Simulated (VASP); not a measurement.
LaCo12Si22 (a cell with a defect): single point with PBE

LaCo12Si22 (a cell with a defect):

```
CELL_PARAMETERS angstrom
0.00000 5.36029 5.36029
5.36029 0.00000 5.36029
8.04043 8.04043 0.00000
ATOMIC_POSITIONS crystal
Co 0.01031 0.01060 0.99190
Co 0.02205 0.02232 0.31897
Co 0.02485 0.02513 0.65586
Co 0.98875 0.51139 0.99851
Co 0.99565 0.51909 0.32955
Co 0.93907 0.56930 0.66440
Co 0.51110 0.98902 0.99852
Co 0.51882 0.99592 0.32955
Co 0.56902 0.93935 0.66440
Co 0.48527 0.48557 0.00969
Co 0.49687 0.49715 0.33615
Co 0.48362 0.48390 0.67304
Si 0.37419 0.37446 0.25457
Si 0.13285 0.13313 0.07392
Si 0.14343 0.14371 0.40648
Si 0.36401 0.36428 0.92220
Si 0.39046 0.87229 0.24756
Si 0.11687 0.63529 0.08073
Si 0.39466 0.85804 0.58045
Si 0.12210 0.65037 0.40870
Si 0.38505 0.85718 0.91990
Si 0.11388 0.65146 0.74766
Si 0.87202 0.39074 0.24756
Si 0.63500 0.11716 0.08072
Si 0.85776 0.39493 0.58045
Si 0.65009 0.12238 0.40870
Si 0.85689 0.38533 0.91990
Si 0.65118 0.11416 0.74766
Si 0.88998 0.89026 0.24134
Si 0.61735 0.61763 0.08705
Si 0.91307 0.91335 0.56216
Si 0.61882 0.61910 0.42201
Si 0.88781 0.88809 0.90710
Si 0.59498 0.59526 0.76654
La 0.25474 0.25503 0.66447
```

- Program: VASP 6.6.1
- Task: single point
- Functional: PBE
- Potentials or basis: VASP PAW PBE potentials, release 64 (Co, Si, La)
- Cutoff: 520 eV
- k mesh: 3 × 3 × 2
- Occupations: methfessel-paxton, width 0.1 eV
- Spin: no spin polarisation

- Pressure: 4.0 GPa
- Largest force: 0.031 eV/Å
- Band gap on the k mesh: zero (an odd number of electrons rules out a gap without spin polarisation)

Forces on the atoms (eV/Å):
```
Co  -0.006 -0.006  0.010
Co  -0.008 -0.008  0.003
Co   0.006  0.005  0.014
Co  -0.001  0.004  0.000
Co   0.004  0.008  0.004
Co   0.018 -0.024  0.003
Co   0.004 -0.002  0.001
Co   0.008  0.003  0.004
Co  -0.024  0.019  0.003
Co   0.001  0.002 -0.020
Co   0.011  0.012 -0.016
Co  -0.013 -0.013 -0.014
Si   0.002  0.001  0.009
Si   0.000  0.002  0.002
Si   0.000  0.001 -0.004
Si   0.000 -0.001  0.004
Si   0.006  0.001  0.006
Si  -0.004 -0.002 -0.002
Si  -0.009 -0.003 -0.006
Si   0.007 -0.011 -0.006
Si  -0.002  0.010  0.000
Si   0.011  0.000  0.002
Si   0.000  0.007  0.006
Si  -0.002 -0.003 -0.003
Si  -0.002 -0.010 -0.006
Si  -0.010  0.007 -0.006
Si   0.010 -0.002  0.000
Si   0.000  0.010  0.002
Si   0.008  0.009 -0.009
Si  -0.011 -0.011  0.020
Si  -0.006 -0.006 -0.021
Si   0.004  0.004  0.004
Si  -0.008 -0.007  0.001
Si   0.011  0.010  0.020
La  -0.006 -0.005 -0.007
```

Stress tensor (GPa, compression positive):
```
 3.84 -2.66 -0.09
-2.66  3.84 -0.09
-0.09 -0.09  4.28
```

Levels at points of the mesh, in eV from the Fermi level:
```csv
k point,band 99,band 100,band 101,band 102,band 103,band 104,band 105,band 106,band 107,band 108
"(0.00, 0.00, 0.00)",-0.51,-0.46,-0.30,-0.08,-0.03,0.11,0.22,0.55,0.57,0.73
"(0.00, 0.00, 0.50)",-0.31,-0.27,-0.23,-0.23,-0.02,0.10,0.21,0.30,0.38,0.95
```

It took 85 min on 1 thread of Intel Xeon 8259CL, with other jobs on the host, peak memory 0.85 GiB.

Caveat: spin-orbit coupling is left out, which moves the levels of the heavy elements; an odd number of electrons without spin polarisation forces a metal; a magnetic or distorted state may lie lower. Spin polarisation is off, so any magnetic state and its effect on volume and gap are missing.
